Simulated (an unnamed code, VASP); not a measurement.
# Eu in VASP and in the unnamed code

File INCAR:

```
PREC = Accurate
ENCUT = 520
EDIFF = 1E-7
ISMEAR = 0
SIGMA = 0.03
LREAL = False
LASPH = True
NELM = 150
ALGO = Normal
ISIF = 2
LWAVE = False
LCHARG = False
ISPIN = 2
MAGMOM = 6.925
LORBIT = 11
LMAXMIX = 6
GGA = CA
NBANDS = 18
```

File KPOINTS:

```
regular mesh
0
Gamma
  11 11 11
```

The input POSCAR:

```
Eu
1.0
   -2.0544259245      2.0544259245      2.0544259245
    2.0544259245     -2.0544259245      2.0544259245
    2.0544259245      2.0544259245     -2.0544259245
Eu
1
Direct
    0.0000000000      0.0000000000      0.0000000000
```

Input for the unnamed code:

```yaml
crystal:
  lattice:
    - [-2.0544259245, 2.0544259245, 2.0544259245]
    - [2.0544259245, -2.0544259245, 2.0544259245]
    - [2.0544259245, 2.0544259245, -2.0544259245]
  atoms:
    - { symbol: Eu, position: [0.0, 0.0, 0.0], spin: 6.925 }
hamiltonian:
  xc: lda
  pseudopotentials:
    kind: paw
    paw:
      Eu: "pseudopotentials/Eu.paw"
basis:
  ecutwfc: 420
  fft_grid_basis: typed
kpoints:
  mp_grid: { grid: [11, 11, 11], shift: [0, 0, 0] }
magnetization:
  spin_polarized: true
scf:
  occupations: { method: gaussian, width: 0.03 }
  lower_state_search: "off"
output:
  stress: true
  write_density: true
  write_potential: true
  elf: true
  volumetric_format: npy
```

Alike in both runs: task single point; functional LDA; k mesh 11 × 11 × 11; occupations gaussian, width 0.03 eV; collinear spin.

|  | VASP | unnamed code |
| --- | --- | --- |
| version | VASP 6.6.1 | unnamed code |
| potentials or method | VASP PAW PBE potentials, release 64 (Eu) | plane waves (420 eV) with PAW, scalar-relativistic |
| plane-wave cutoff (eV) | 520 | 420 |
| valence electrons in the cell | 17 | 17 |

```tsv
	VASP	unnamed code	unnamed code less VASP
pressure (GPa)	-0.4	0.0	+0.35
net moment per atom (μB)	7.09	7.16	+0.069
size of the moment on the site where the two differ most (μB)	6.63	6.92	+0.298
```

VASP's potentials were made for PBE, not for LDA, and the unnamed code warns of the same on its side. LDA's correlation is that of Perdew and Zunger in VASP and of Perdew and Wang (1992) in the unnamed code. Site moments also hang on the region over which each program counts them.

Spin-orbit coupling is off throughout.

Time and hardware:

- unnamed code: 3.6 s of wall time on 2 threads of an Arm Neoverse V1, started by `dft run input.yaml --threads 2 --pin off --max-ram 5120MiB --backend cpu --events-out ev --progress --plain --runs-dir out`.

Each time is that of a single run on a host shared with other jobs, which can slow it. A run may also have computed things that aren't shown. The unnamed code was a development build. These times show the scale of the cost.
